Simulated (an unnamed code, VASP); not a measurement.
## One calculation of Al3Cu, two programs

Contents of POSCAR:

```
Al3Cu
1.0
    2.7737808638      0.0000000000      0.0000000000
    0.0000000000      2.7737808638      0.0000000000
    0.0000000000      0.0000000000      7.5918631133
Al Cu
3 1
Direct
    0.0000000000      0.0000000000      0.5000000000
    0.5000000000      0.5000000000      0.2226430006
    0.5000000000      0.5000000000      0.7773569994
    0.0000000000      0.0000000000      0.0000000000
```

File INCAR.step1:

```
  PREC = Accurate
  ENCUT = 520
  ISMEAR = 0
  SIGMA = 0.1
  LREAL = False
  LASPH = True
  NELM = 60
  NBANDS = 18
  GGA = PE
  ALGO = Normal
  EDIFF = 1E-4
  LWAVE = True
  LCHARG = False
```

INCAR.step2

```
  PREC = Accurate
  ENCUT = 520
  EDIFF = 1E-6
  ISMEAR = 0
  SIGMA = 0.1
  LREAL = False
  LASPH = True
  NELM = 60
  ALGO = Normal
  ISIF = 2
  LWAVE = False
  LCHARG = False
  METAGGA = R2SCAN
  LMIXTAU = True
  NBANDS = 18
  ISTART = 1
```

The input KPOINTS:

```
regular mesh
0
Gamma
  18 18 8
```

Input for the unnamed code:

```yaml
crystal:
  lattice:
    - [2.7737808638, 0.0, 0.0]
    - [0.0, 2.7737808638, 0.0]
    - [0.0, 0.0, 7.5918631133]
  atoms:
    - { symbol: Al, position: [0.0, 0.0, 0.5] }
    - { symbol: Al, position: [0.5, 0.5, 0.2226430006] }
    - { symbol: Al, position: [0.5, 0.5, 0.7773569994] }
    - { symbol: Cu, position: [0.0, 0.0, 0.0] }
basis:
  ecutwfc: 500
kpoints:
  mp_grid: { grid: [18, 18, 8] }
hamiltonian:
  xc: r2scan
scf:
  occupations: { method: gaussian, width: 0.1 }
output:
  forces: true
  stress: true
  eigenvalues: true
```

Alike in both runs: task single point; functional r2SCAN; k mesh 18 × 18 × 8; occupations gaussian, width 0.1 eV; no spin polarisation.

|  | VASP | unnamed code |
| --- | --- | --- |
| version | VASP 6.6.1 | unnamed code |
| potentials or method | VASP PAW PBE potentials, release 64 (Al, Cu) | scalar-relativistic, plane waves, PAW |
| plane-wave cutoff (eV) | 520 | 500 |
| valence electrons in the cell | 20 | 28 |

|  | VASP | unnamed code | unnamed code less VASP |
| --- | --- | --- | --- |
| gap on the k mesh at the Fermi level (eV) | none | none | - |
| pressure (GPa) | -0.2 | 0.0 | +0.19 |
| rms of the force components (eV/Å) | 0.023 | 0.016 | -0.0071 |

VASP's potentials were made for PBE, not for r2SCAN. Atom by atom the forces differ by 0.007 eV/Å (rms over components). A gap of «none» marks a metal or a gap that the smearing closes. The functional is the same, so the differences come from potentials, cutoffs and numerics. VASP's potentials hold 20 valence electrons a cell and the unnamed code's 28, so a difference there can come from the potentials and not from the codes.

Cost of the runs:

- unnamed code: 68 s of wall time on 1 thread of an Intel Xeon at 2.5 GHz (Skylake/Cascade Lake), started by `dft run input.yaml --threads 1 --pin off --max-ram 2560MiB --backend cpu --events-out ev --progress --plain --runs-dir out`.

Each run was timed once on a host shared with other jobs, which can slow it. A run may also have computed things that aren't shown. The unnamed code was a development build.
